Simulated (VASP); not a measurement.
# Si2B3 (Cm) in VASP: single point with PBE

Aim: the single point of Si2B3 with PBE.

All numbers are computed with VASP 6.6.1; they aren't measurements. Logs are shortened: lines on timing, memory, paths and dates and some standing lists are left out, and cuts for length are marked.

### Step 1. The cell of the first run

Symmetry: Cm, No. 8, monoclinic system. The conventional cell has a = 6.081 Å, b = 3.137 Å, c = 5.605 Å, α = 90.00°, β = 98.71°, γ = 90.00°. Within 2.6 Å of Si (site symmetry m) lie 7 B at 1.95 to 2.43 Å. Si (site symmetry m) has 5 B at 2.01 to 2.17 Å within 2.7 Å. B (site symmetry m) has 2 B at 1.83 Å and 4 Si at 2.05 to 2.43 Å within 2.5 Å. Within 2.4 Å of B (site symmetry m) lie 3 B at 1.81 to 1.83 Å and 4 Si at 2.07 to 2.38 Å. B (site symmetry m) has 1 B at 1.81 Å and 4 Si at 1.95 to 2.14 Å within 2.4 Å.

The cell was generated, and may not be a known phase.

### Step 2. Single point, PBE

Input file INCAR:

```
SYSTEM = Si2B3
PREC = Accurate
ENCUT = 500
EDIFF = 1E-6
ISMEAR = 0
SIGMA = 0.1
LREAL = .False.
LASPH = .True.
NELM = 120
ALGO = Normal
ISIF = 2
LWAVE = .False.
LCHARG = .True.
GGA = PE
LELF = .True.
LVHAR = .True.
NBANDS = 16
GGA_COMPAT = .False.
```

Input file KPOINTS:

```
Automatic mesh
0
Gamma
  12 12 6
  0 0 0
```

Input file POSCAR:

```
Si2B3
1.0
    3.0403178171     -1.5685491156      0.0176362749
    3.0403178171      1.5685491156      0.0176362749
   -0.8805885284      0.0000000000      5.5356406697
Si B
2 3
Direct
    0.0672555849      0.0672555849      0.3302239826
    0.8866201087      0.8866201087      0.7880200762
    0.2116531842      0.2116531842      0.9498236054
    0.7583227827      0.7583227827      0.1178222290
    0.7451483496      0.7451483496      0.4391090668
```

Potentials or basis: VASP PAW PBE potentials, release 64 (Si, B).

Started as:

```console
$ cat potpaw_PBE.64/Si/POTCAR potpaw_PBE.64/B/POTCAR > POTCAR
$ mpirun -np 1 vasp_std > vasp.out
```

OUTCAR:

```text
SYSTEM = Si2B3
   PREC = Accurate
   ENCUT = 500
   EDIFF = 1E-6
   ISMEAR = 0
   LREAL = .False.
   LASPH = .True.
   NELM = 120
   ISIF = 2
   GGA = PE

 ion  position               nearest neighbor table
   1  0.067  0.067  0.330-   5 1.95   5 1.95   4 2.07   5 2.14   4 2.38   4 2.38   3 2.43   2 2.94
                             2 3.07
   2  0.887  0.887  0.788-   5 2.01   3 2.05   4 2.11   3 2.17   3 2.17   1 2.94   1 3.07
   3  0.212  0.212  0.950-   4 1.83   4 1.83   2 2.05   2 2.17   2 2.17   1 2.43
   4  0.758  0.758  0.118-   5 1.81   3 1.83   3 1.83   1 2.07   2 2.11   1 2.38   1 2.38
   5  0.745  0.745  0.439-   4 1.81   1 1.95   1 1.95   2 2.01   1 2.14

  LATTYP: Found a base centered monoclinic cell.
 ALAT       =     6.0807379378
 B/A-ratio  =     0.5159074874
 C/A-ratio  =     0.9218031554
 COS(beta)  =    -0.1513695387

  Lattice vectors:

 A1 = (   3.0403178171,  -1.5685491156,   0.0176362749)
 A2 = (   3.0403178171,   1.5685491156,   0.0176362749)
 A3 = (  -0.8805885284,   0.0000000000,   5.5356406697)

Analysis of symmetry for initial positions (statically):
=====================================================================
 Subroutine PRICEL returns:
 Original cell was already a primitive cell.

 Routine SETGRP: Setting up the symmetry group for a
 base centered monoclinic supercell.

 Subroutine GETGRP returns: Found  2 space group operations
 (whereof  2 operations were pure point group operations)
 out of a pool of  4 trial point group operations.

The static configuration has the point symmetry C_1h.

Analysis of symmetry for dynamics (positions and initial velocities):
=====================================================================
 Subroutine PRICEL returns:
 Original cell was already a primitive cell.

 Routine SETGRP: Setting up the symmetry group for a
 base centered monoclinic supercell.

 Subroutine GETGRP returns: Found  2 space group operations
 (whereof  2 operations were pure point group operations)
 out of a pool of  4 trial point group operations.

The dynamic configuration has the point symmetry C_1h.

 Subroutine INISYM returns: Found  2 space group operations
 (whereof  2 operations are pure point group operations),
 and found     1 'primitive' translations

----------------------------------------------------------------------------------------

                                     Primitive cell

  volume of cell :      52.8464

  direct lattice vectors                    reciprocal lattice vectors
     3.040317817 -1.568549116  0.017636275     0.164304876 -0.318765919  0.026136991
     3.040317817  1.568549116  0.017636275     0.164304876  0.318765919  0.026136991
    -0.880588528  0.000000000  5.535640670    -0.001046934  0.000000000  0.180481021

  length of vectors
     3.421138669  3.421138669  5.605243418     0.359570501  0.359570501  0.180484058

  position of ions in fractional coordinates (direct lattice)
     0.067255585  0.067255585  0.330223983
     0.886620109  0.886620109  0.788020076
     0.211653184  0.211653184  0.949823605
     0.758322783  0.758322783  0.117822229
     0.745148350  0.745148350  0.439109067

  ion indices of the primitive-cell ions
   primitive index   ion index
                 1           1
                 2           2
                 3           3
                 4           4
                 5           5

----------------------------------------------------------------------------------------

 KPOINTS: Automatic mesh

Automatic generation of k-mesh.
 Grid dimensions read from file:
 generate k-points for:   12   12    6

 Generating k-lattice:

  Cartesian coordinates                     Fractional coordinates (reciprocal lattice)
     0.013692073 -0.026563827  0.002178083     0.083333333 -0.000000000  0.000000000
     0.013692073  0.026563827  0.002178083    -0.000000000  0.083333333  0.000000000
    -0.000174489  0.000000000  0.030080170    -0.000000000 -0.000000000  0.166666667

  Length of vectors
     0.029964208  0.029964208  0.030080676

  Shift w.r.t. Gamma in fractional coordinates (k-lattice)
     0.000000000  0.000000000  0.000000000

 Subroutine IBZKPT returns following result:
 ===========================================

 Found    242 irreducible k-points:

 Following reciprocal coordinates:
            Coordinates               Weight
  0.000000  0.000000  0.000000      1.000000
  0.083333  0.000000  0.000000      4.000000
  0.166667 -0.000000 -0.000000      4.000000
  0.250000  0.000000 -0.000000      4.000000
  0.333333  0.000000 -0.000000      4.000000
  0.416667  0.000000 -0.000000      4.000000
[... 16 lines left out ...]
  0.500000  0.166667 -0.000000      4.000000
 -0.416667  0.166667  0.000000      4.000000
 [... further k-points ...]
   k-points           NKPTS =    242   k-points in BZ     NKDIM =    242   number of bands    NBANDS=     16
   number of dos      NEDOS =    301   number of ions     NIONS =      5
   total plane-waves  NPLWV =  32928
   dimension x,y,z NGX =    28 NGY =   28 NGZ =   42
   dimension x,y,z NGXF=    56 NGYF=   56 NGZF=   84
   ions per type =               2   3
   NGX,Y,Z   is equivalent  to a cutoff of  13.61, 13.61, 12.46 a.u.
   NGXF,Y,Z  is equivalent  to a cutoff of  27.21, 27.21, 24.91 a.u.
 SYSTEM =  Si2B3
   PREC   = accura    normal or accurate (medium, high low for compatibility)
   ISTART =      0    job   : 0-new  1-cont  2-samecut
   ICHARG =      2    charge: 1-file 2-atom 10-const
   ISPIN  =      1    spin polarized calculation?
   LNONCOLLINEAR =      F non collinear calculations
   LSORBIT =      F    spin-orbit coupling
   LASPH  =      T    aspherical Exc in radial PAW
   ENCUT  =  500.0 eV  36.75 Ry    6.06 a.u.   6.24  6.24 10.22*2*pi/ulx,y,z
   NELM   =    120;   NELMIN=  2; NELMDL= -5     # of ELM steps
   EDIFF  = 0.1E-05   stopping-criterion for ELM
   LREAL  =      F    real-space projection
[... 7 lines left out ...]
   TEBEG  =    0.0;   TEEND  =   0.0 temperature during run
   PSTRESS=    0.0 pullay stress
   NELECT =      17.0000    total number of electrons
   NUPDOWN=      -1.0000    fix difference up-down
   EMIN   =  10.00;   EMAX   =-10.00  energy-range for DOS
   EFERMI =   0.00;   METHOD = LEGACY
   ISMEAR =     0;   SIGMA  =   0.10  broadening in eV -4-tet -1-fermi 0-gaus
   EFERMI_NEDOS =   21; number of points for ismear=-14 and -15
   IALGO  =     38    algorithm
   IMIX   =      4    mixing-type and parameters
     AMIX     =   0.40;   BMIX     =  1.00
     AMIX_MAG =   1.60;   BMIX_MAG =  1.00
  volume/ion in A,a.u.               =      10.57        71.33
  Fermi-wavevector in a.u.,A,eV,Ry     =   1.121724  2.119751 17.119726  1.258264
  Thomas-Fermi vector in A             =   2.258379
   LORBIT       =      0    0 simple, 1 ext, 2 COOP (PROOUT), +10 PAW based schemes
   GGA     = PE    functional components
   LHFCALC =     F    Hartree Fock is set to
   AEXX    =    0.0000 exact exchange contribution
   IVDW    =     0    specifies the selected vdW correction
   LEPSILON=     F    determine dielectric tensor
   LRPA    =     F    only Hartree local field effects (RPA)
 non-spin polarized calculation
 Gauss-broadening in eV      SIGMA  =   0.10
  energy-cutoff  :      500.00
  volume of cell :       52.85
 maximum number of plane-waves:      1357
 NGX is ok and might be reduce to    28

 number of electron      17.0000000 magnetization

 Free energy of the ion-electron system (eV)
  ---------------------------------------------------
  ext. energy  EPLUGINS =         0.00000000
  ---------------------------------------------------
  free energy    TOTEN  =       -29.08995143 eV

  energy without entropy =      -29.08400039  energy(sigma->0) =      -29.08697591

 E-fermi :   7.7397     XC(G=0): -11.0957

 val. band max:        7.7296678205   @ k =  -0.0833  -0.0833   0.3333
 cond. band min:       7.7453784753   @ k =   0.0000   0.0000   0.5000
 fundamental gap:      0.0157106548
 Fermi energy:         7.7397459155

 k-point     1 :       0.0000    0.0000    0.0000
  band No.  band energies     occupation
      1      -7.0371      2.00000
      2      -3.3658      2.00000
      3      -1.5186      2.00000
      4       4.8789      2.00000
      5       5.3317      2.00000
      6       6.5352      2.00000
[... 8 lines left out ...]
     15      13.2577      0.00000
     16      14.2084      0.00000

 k-point     2 :       0.0833    0.0000    0.0000
  band No.  band energies     occupation
      1      -6.9247      2.00000
      2      -3.2623      2.00000
      3      -1.4085      2.00000
      4       4.4479      2.00000
      5       4.9909      2.00000
      6       6.3484      2.00000
[... 8 lines left out ...]
     15      13.3647      0.00000
     16      14.3927      0.00000

 k-point     3 :       0.1667   -0.0000   -0.0000
  band No.  band energies     occupation
      1      -6.5892      2.00000
      2      -2.9543      2.00000
      3      -1.0815      2.00000
      4       3.2293      2.00000
      5       4.4417      2.00000
      6       5.7731      2.00000
[... 8 lines left out ...]
     15      14.0979      0.00000
     16      14.6031      0.00000

 k-point     4 :       0.2500    0.0000   -0.0000
  band No.  band energies     occupation
      1      -6.0370      2.00000
      2      -2.4517      2.00000
      3      -0.5506      2.00000
      4       1.6930      2.00000
      5       3.8678      2.00000
      6       4.8220      2.00000
[... 8 lines left out ...]
     15      14.4451      0.00000
     16      15.2757      0.00000

 k-point     5 :       0.3333    0.0000   -0.0000
  band No.  band energies     occupation
      1      -5.2846      2.00000
      2      -1.7843      2.00000
      3       0.0641      2.00000
      4       0.2278      2.00000
      5       3.0875      2.00000
      6       3.9489      2.00000
[... 8 lines left out ...]
     15      14.9222      0.00000
     16      16.0785      0.00000

 k-point     6 :       0.4167    0.0000   -0.0000
  band No.  band energies     occupation
      1      -4.3904      2.00000
      2      -1.4248      2.00000
      3      -0.8620      2.00000
      4       0.9129      2.00000
      5       2.0710      2.00000
      6       3.5472      2.00000
[... 8 lines left out ...]
     15      15.3643      0.00000
     16      16.6035      0.00000
[... 267 lines left out ...]
 k-point    21 :       0.3333    0.1667   -0.0000
  band No.  band energies     occupation
      1      -5.8310      2.00000
      2      -2.3698      2.00000
      3      -0.3656      2.00000
      4       1.0667      2.00000
      5       2.9292      2.00000
      6       3.8371      2.00000
[... 8 lines left out ...]
     15      15.4762      0.00000
     16      16.3204      0.00000

 k-point    22 :       0.4167    0.1667   -0.0000
  band No.  band energies     occupation
      1      -5.1130      2.00000
      2      -1.7534      2.00000
      3      -0.0589      2.00000
      4       0.4625      2.00000
      5       1.9467      2.00000
      6       3.3196      2.00000
[... 8 lines left out ...]
     15      15.5069      0.00000
     16      16.8190      0.00000

 k-point    23 :       0.5000    0.1667   -0.0000
  band No.  band energies     occupation
      1      -4.2430      2.00000
      2      -1.2129      2.00000
      3      -0.8615      2.00000
      4       0.8503      2.00000
      5       1.5460      2.00000
      6       2.7479      2.00000
[... 8 lines left out ...]
     15      16.0943      0.00000
     16      16.8632      0.00000

 k-point    24 :      -0.4167    0.1667    0.0000
  band No.  band energies     occupation
      1      -3.5208      2.00000
      2      -1.9708      2.00000
      3      -0.3535      2.00000
      4       1.0601      2.00000
      5       1.3538      2.00000
      6       2.5109      2.00000
[... 8 lines left out ...]
     15      15.5297      0.00000
     16      16.3395      0.00000

 [... further k-points ...]

------------------------ aborting loop because EDIFF is reached ----------------------------------------

  FORCE on cell =-STRESS in cart. coord.  units (eV):
  Direction    XX          YY          ZZ          XY          YZ          ZX
  --------------------------------------------------------------------------------------
  -------------------------------------------------------------------------------------
  Total       -0.0268057      0.0051636     -0.0197886      0.0000000      0.0000000      0.0053744
  in kB       -0.8126836      0.1565473     -0.5999417      0.0000000      0.0000000      0.1629377
  external PRESSURE =      -0.4186927 kB  Pullay stress =       0.0000000 kB

 VOLUME and BASIS-vectors are now :
 -----------------------------------------------------------------------------
  energy-cutoff  :      500.00
  volume of cell :       52.85
      direct lattice vectors                 reciprocal lattice vectors
     3.040317817 -1.568549116  0.017636275     0.164304876 -0.318765919  0.026136991
     3.040317817  1.568549116  0.017636275     0.164304876  0.318765919  0.026136991
    -0.880588528  0.000000000  5.535640670    -0.001046934  0.000000000  0.180481021

 POSITION                                       TOTAL-FORCE (eV/Angst)
 -----------------------------------------------------------------------------------
      0.11817      0.00000      1.83037         0.001614      0.000000     -0.001160
      4.69729      0.00000      4.39347        -0.009313      0.000000      0.003938
      0.45058      0.00000      5.26535         0.001134      0.000000     -0.005510
      4.50733      0.00000      0.67897         0.005029      0.000000     -0.004225
      4.14430      0.00000      2.45703         0.001536      0.000000      0.006956
 -----------------------------------------------------------------------------------
    total drift:                               -0.000099     -0.000000     -0.000298

  FREE ENERGIE OF THE ION-ELECTRON SYSTEM (eV)
  ---------------------------------------------------
  free  energy   TOTEN  =       -29.0899514314 eV

  energy  without entropy=      -29.0840003873  energy(sigma->0) =      -29.08697591
```

Wall time 80 s (1 thread of Intel Xeon 6975P-C (Granite Rapids), shared host); peak memory 0.28 GiB.

What came out:

```yaml
Free_energy: -29.0900 eV
Pressure: 0.0 GPa
Largest_force: 0.010 eV/Å
Band_gap_on_the_k_mesh: zero (an odd number of electrons rules out a gap without spin polarisation)
```

Forces on the atoms (eV/Å):
```
Si   0.002  0.000 -0.001
Si  -0.009  0.000  0.004
B    0.001  0.000 -0.006
B    0.005  0.000 -0.004
B    0.002  0.000  0.007
```

Levels at points of the mesh, in eV from the Fermi level:
```csv
k point,band 7,band 8,band 9,band 10,band 11,band 12
"(0.00, 0.00, 0.00)",-0.10,0.52,0.59,2.51,4.13,4.22
"(0.50, 0.00, 0.00)",-4.04,-2.79,-0.67,1.49,3.26,4.10
"(0.50, 0.50, 0.00)",-3.78,-0.40,0.59,1.78,3.49,4.25
"(0.00, 0.00, 0.50)",-0.66,0.01,0.45,3.11,4.43,4.54
"(0.50, 0.00, 0.50)",-3.05,-1.98,-0.82,0.50,1.40,3.24
"(0.50, 0.50, 0.50)",-2.56,-1.34,-0.71,1.85,3.06,3.43
```

Caveat: an odd number of electrons without spin polarisation forces a metal; a magnetic or distorted state may lie lower.
